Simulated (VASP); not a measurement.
# Zn2Pb3 (Pm-3m) in VASP: single point with PBE

Aim: the single point of Zn2Pb3 with PBE.

All numbers are computed with VASP 6.6.1; they aren't measurements. Logs are shortened: lines on timing, memory, paths and dates and some standing lists are left out, and cuts for length are marked.

### Step 1. The cell of the first run

It takes space group Pm-3m (No. 221, cubic). Conventional cell: a = 5.421 Å, b = 5.421 Å, c = 5.421 Å, α = 90.00°, β = 90.00°, γ = 90.00°. Within 3.6 Å of Zn (site symmetry m-3m) lie 6 Pb at 2.71 Å. Within 5.0 Å of Zn (site symmetry m-3m) lie 12 Pb at 3.83 Å and 8 Zn at 4.70 Å. Within 3.6 Å of Pb (site symmetry 4/mmm) lie 2 Zn at 2.71 Å.

The cell was generated, and may not be a known phase.

### Step 2. Single point, PBE

INCAR reads:

```
SYSTEM = Zn2Pb3
ALGO = Normal
EDIFF = 1E-6
ENCUT = 500
GGA = PE
GGA_COMPAT = .False.
ISIF = 2
ISMEAR = 0
LASPH = .True.
LCHARG = .False.
LREAL = .False.
LWAVE = .False.
NBANDS = 41
NELM = 120
PREC = Accurate
SIGMA = 0.2
```

KPOINTS reads:

```
k-points
0
Gamma
  3 3 3
  0 0 0
```

POSCAR reads:

```
Zn2Pb3
1.0
    5.4214366159      0.0000000000      0.0000000000
    0.0000000000      5.4214366159      0.0000000000
    0.0000000000      0.0000000000      5.4214366159
Zn Pb
2 3
Direct
    0.5000000000      0.5000000000      0.5000000000
    0.0000000000      0.0000000000      0.0000000000
    0.0000000000      0.5000000000      0.5000000000
    0.5000000000      0.0000000000      0.5000000000
    0.5000000000      0.5000000000      0.0000000000
```

Potentials or basis: VASP PAW PBE potentials, release 64 (Zn, Pb_d).

Launch:

```console
> cat potpaw_PBE.64/Zn/POTCAR potpaw_PBE.64/Pb_d/POTCAR > POTCAR
> mpirun -np 1 vasp_std > vasp.out
```

OUTCAR:

```text
SYSTEM = Zn2Pb3
   EDIFF = 1E-6
   ENCUT = 500
   GGA = PE
   ISIF = 2
   ISMEAR = 0
   LASPH = .True.
   LREAL = .False.
   NELM = 120
   PREC = Accurate

 ion  position               nearest neighbor table
   1  0.500  0.500  0.500-   3 2.71   4 2.71   5 2.71   5 2.71   4 2.71   3 2.71
   2  0.000  0.000  0.000-
   3  0.000  0.500  0.500-   1 2.71   1 2.71   5 3.83   5 3.83   4 3.83   4 3.83   4 3.83   5 3.83
                             5 3.83   4 3.83
   4  0.500  0.000  0.500-   1 2.71   1 2.71   5 3.83   5 3.83   3 3.83   3 3.83   5 3.83   5 3.83
                             3 3.83   3 3.83
   5  0.500  0.500  0.000-   1 2.71   1 2.71   4 3.83   3 3.83   3 3.83   4 3.83   4 3.83   4 3.83
                             3 3.83   3 3.83

  LATTYP: Found a simple cubic cell.
 ALAT       =     5.4214366159

  Lattice vectors:

 A1 = (   5.4214366159,   0.0000000000,   0.0000000000)
 A2 = (   0.0000000000,   5.4214366159,   0.0000000000)
 A3 = (   0.0000000000,   0.0000000000,   5.4214366159)

Analysis of symmetry for initial positions (statically):
=====================================================================
 Subroutine PRICEL returns:
 Original cell was already a primitive cell.

 Routine SETGRP: Setting up the symmetry group for a
 simple cubic supercell.

 Subroutine GETGRP returns: Found 48 space group operations
 (whereof 48 operations were pure point group operations)
 out of a pool of 48 trial point group operations.

The static configuration has the point symmetry O_h .

Analysis of symmetry for dynamics (positions and initial velocities):
=====================================================================
 Subroutine PRICEL returns:
 Original cell was already a primitive cell.

 Routine SETGRP: Setting up the symmetry group for a
 simple cubic supercell.

 Subroutine GETGRP returns: Found 48 space group operations
 (whereof 48 operations were pure point group operations)
 out of a pool of 48 trial point group operations.

The dynamic configuration has the point symmetry O_h .

 Subroutine INISYM returns: Found 48 space group operations
 (whereof 48 operations are pure point group operations),
 and found     1 'primitive' translations

----------------------------------------------------------------------------------------

                                     Primitive cell

  volume of cell :     159.3467

  direct lattice vectors                    reciprocal lattice vectors
     5.421436616  0.000000000  0.000000000     0.184452954  0.000000000  0.000000000
     0.000000000  5.421436616  0.000000000     0.000000000  0.184452954  0.000000000
     0.000000000  0.000000000  5.421436616     0.000000000  0.000000000  0.184452954

  length of vectors
     5.421436616  5.421436616  5.421436616     0.184452954  0.184452954  0.184452954

  position of ions in fractional coordinates (direct lattice)
     0.500000000  0.500000000  0.500000000
     0.000000000  0.000000000  0.000000000
     0.000000000  0.500000000  0.500000000
     0.500000000  0.000000000  0.500000000
     0.500000000  0.500000000  0.000000000

  ion indices of the primitive-cell ions
   primitive index   ion index
                 1           1
                 2           2
                 3           3
                 4           4
                 5           5

----------------------------------------------------------------------------------------

 KPOINTS: k-points

Automatic generation of k-mesh.
 Grid dimensions read from file:
 generate k-points for:    3    3    3

 Generating k-lattice:

  Cartesian coordinates                     Fractional coordinates (reciprocal lattice)
     0.061484318  0.000000000  0.000000000     0.333333333  0.000000000  0.000000000
     0.000000000  0.061484318  0.000000000     0.000000000  0.333333333  0.000000000
     0.000000000  0.000000000  0.061484318     0.000000000  0.000000000  0.333333333

  Length of vectors
     0.061484318  0.061484318  0.061484318

  Shift w.r.t. Gamma in fractional coordinates (k-lattice)
     0.000000000  0.000000000  0.000000000

 Subroutine IBZKPT returns following result:
 ===========================================

 Found      4 irreducible k-points:

 Following reciprocal coordinates:
            Coordinates               Weight
  0.000000  0.000000  0.000000      1.000000
  0.333333  0.000000  0.000000      6.000000
  0.333333  0.333333  0.000000     12.000000
  0.333333  0.333333  0.333333      8.000000
   k-points           NKPTS =      4   k-points in BZ     NKDIM =      4   number of bands    NBANDS=     41
   number of dos      NEDOS =    301   number of ions     NIONS =      5
   total plane-waves  NPLWV =  64000
   dimension x,y,z NGX =    40 NGY =   40 NGZ =   40
   dimension x,y,z NGXF=    80 NGYF=   80 NGZF=   80
   ions per type =               2   3
   NGX,Y,Z   is equivalent  to a cutoff of  12.27, 12.27, 12.27 a.u.
   NGXF,Y,Z  is equivalent  to a cutoff of  24.53, 24.53, 24.53 a.u.
 SYSTEM =  Zn2Pb3
   PREC   = accura    normal or accurate (medium, high low for compatibility)
   ISTART =      0    job   : 0-new  1-cont  2-samecut
   ICHARG =      2    charge: 1-file 2-atom 10-const
   ISPIN  =      1    spin polarized calculation?
   LNONCOLLINEAR =      F non collinear calculations
   LSORBIT =      F    spin-orbit coupling
   LASPH  =      T    aspherical Exc in radial PAW
   ENCUT  =  500.0 eV  36.75 Ry    6.06 a.u.   9.88  9.88  9.88*2*pi/ulx,y,z
   NELM   =    120;   NELMIN=  2; NELMDL= -5     # of ELM steps
   EDIFF  = 0.1E-05   stopping-criterion for ELM
   LREAL  =      F    real-space projection
   EDIFFG = 0.1E-04   stopping-criterion for IOM
   NSW    =      0    number of steps for IOM
   IBRION =     -1    ionic relax: 0-MD 1-quasi-New 2-CG
   NFREE  =      0    steps in history (QN), initial steepest desc. (CG)
   ISIF   =      2    stress and relaxation
   ISYM   =      2    0-nonsym 1-usesym 2-fastsym
   POTIM  = 0.5000    time-step for ionic-motion
   TEBEG  =    0.0;   TEEND  =   0.0 temperature during run
   PSTRESS=    0.0 pullay stress
   NELECT =      66.0000    total number of electrons
   NUPDOWN=      -1.0000    fix difference up-down
   EMIN   =  10.00;   EMAX   =-10.00  energy-range for DOS
   EFERMI =   0.00;   METHOD = LEGACY
   ISMEAR =     0;   SIGMA  =   0.20  broadening in eV -4-tet -1-fermi 0-gaus
   EFERMI_NEDOS =   21; number of points for ismear=-14 and -15
   IALGO  =     38    algorithm
   IMIX   =      4    mixing-type and parameters
     AMIX     =   0.40;   BMIX     =  1.00
     AMIX_MAG =   1.60;   BMIX_MAG =  1.00
  volume/ion in A,a.u.               =      31.87       215.06
  Fermi-wavevector in a.u.,A,eV,Ry     =   1.220324  2.306078 20.261663  1.489190
  Thomas-Fermi vector in A             =   2.355545
   LORBIT       =      0    0 simple, 1 ext, 2 COOP (PROOUT), +10 PAW based schemes
   GGA     = PE    functional components
   LHFCALC =     F    Hartree Fock is set to
   AEXX    =    0.0000 exact exchange contribution
   IVDW    =     0    specifies the selected vdW correction
   LEPSILON=     F    determine dielectric tensor
   LRPA    =     F    only Hartree local field effects (RPA)
 non-spin polarized calculation
 Gauss-broadening in eV      SIGMA  =   0.20
  energy-cutoff  :      500.00
  volume of cell :      159.35
 maximum number of plane-waves:      4052
 NGX is ok and might be reduce to    40

 number of electron      66.0000025 magnetization

 Free energy of the ion-electron system (eV)
  ---------------------------------------------------
  ext. energy  EPLUGINS =         0.00000000
  ---------------------------------------------------
  free energy    TOTEN  =       -10.49362234 eV

  energy without entropy =      -10.42620150  energy(sigma->0) =      -10.45991192

 E-fermi :   4.1539     XC(G=0):  -9.1572

 val. band max:        4.1524383189   @ k =   0.3333   0.0000   0.0000
 cond. band min:       4.3057412874   @ k =   0.3333   0.0000   0.0000
 fundamental gap:      0.1533029684
 Fermi energy:         4.1538900407

 k-point     1 :       0.0000    0.0000    0.0000
  band No.  band energies     occupation
      1     -13.5772      2.00000
      2     -13.4423      2.00000
      3     -13.4423      2.00000
      4     -13.4423      2.00000
      5     -13.4128      2.00000
      6     -13.4128      2.00000
[... 33 lines left out ...]
     40       9.0086      0.00000
     41       9.0086      0.00000

 k-point     2 :       0.3333    0.0000    0.0000
  band No.  band energies     occupation
      1     -13.5380      2.00000
      2     -13.4392      2.00000
      3     -13.4263      2.00000
      4     -13.4123      2.00000
      5     -13.3958      2.00000
      6     -13.3958      2.00000
[... 33 lines left out ...]
     40       7.9305      0.00000
     41       8.8717      0.00000

 k-point     3 :       0.3333    0.3333    0.0000
  band No.  band energies     occupation
      1     -13.5035      2.00000
      2     -13.4354      2.00000
      3     -13.4302      2.00000
      4     -13.4027      2.00000
      5     -13.3851      2.00000
      6     -13.3726      2.00000
[... 33 lines left out ...]
     40       7.3666      0.00000
     41       9.0535      0.00000

 k-point     4 :       0.3333    0.3333    0.3333
  band No.  band energies     occupation
      1     -13.4857      2.00000
      2     -13.4459      2.00000
      3     -13.4459      2.00000
      4     -13.3739      2.00000
      5     -13.3739      2.00000
      6     -13.3723      2.00000
[... 33 lines left out ...]
     40       8.2880      0.00000
     41       9.4383      0.00000

------------------------ aborting loop because EDIFF is reached ----------------------------------------

  FORCE on cell =-STRESS in cart. coord.  units (eV):
  Direction    XX          YY          ZZ          XY          YZ          ZX
  --------------------------------------------------------------------------------------
  -------------------------------------------------------------------------------------
  Total        0.2498252      0.2498252      0.2498252      0.0000000     -0.0000000      0.0000000
  in kB        2.5119073      2.5119073      2.5119073      0.0000000     -0.0000000      0.0000000
  external PRESSURE =       2.5119073 kB  Pullay stress =       0.0000000 kB

 VOLUME and BASIS-vectors are now :
 -----------------------------------------------------------------------------
  energy-cutoff  :      500.00
  volume of cell :      159.35
      direct lattice vectors                 reciprocal lattice vectors
     5.421436616  0.000000000  0.000000000     0.184452954  0.000000000  0.000000000
     0.000000000  5.421436616  0.000000000     0.000000000  0.184452954  0.000000000
     0.000000000  0.000000000  5.421436616     0.000000000  0.000000000  0.184452954

 POSITION                                       TOTAL-FORCE (eV/Angst)
 -----------------------------------------------------------------------------------
      2.71072      2.71072      2.71072         0.000000      0.000000      0.000000
      0.00000      0.00000      0.00000         0.000000      0.000000      0.000000
      0.00000      2.71072      2.71072         0.000000      0.000000      0.000000
      2.71072      0.00000      2.71072         0.000000      0.000000      0.000000
      2.71072      2.71072      0.00000         0.000000      0.000000      0.000000
 -----------------------------------------------------------------------------------
    total drift:                               -0.000000      0.000000     -0.000000

  FREE ENERGIE OF THE ION-ELECTRON SYSTEM (eV)
  ---------------------------------------------------
  free  energy   TOTEN  =       -10.4936223376 eV

  energy  without entropy=      -10.4262015020  energy(sigma->0) =      -10.45991192
```

Run time: 35 s. Hardware: 1 thread of Intel Xeon 8481C, shared host; peak memory 0.25 GiB.

Results:

```yaml
Free_energy: -10.4936 eV
Pressure: 0.3 GPa
Band_gap_on_the_k_mesh: zero (bands 33 and 34 overlap by 0.32 eV)
```

Caveat: the k points lie up to 0.39 Å⁻¹ apart; spin-orbit coupling is left out, which moves the levels of the heavy elements.

The gap in the log of VASP goes by the Fermi energy; the results here count the filled bands.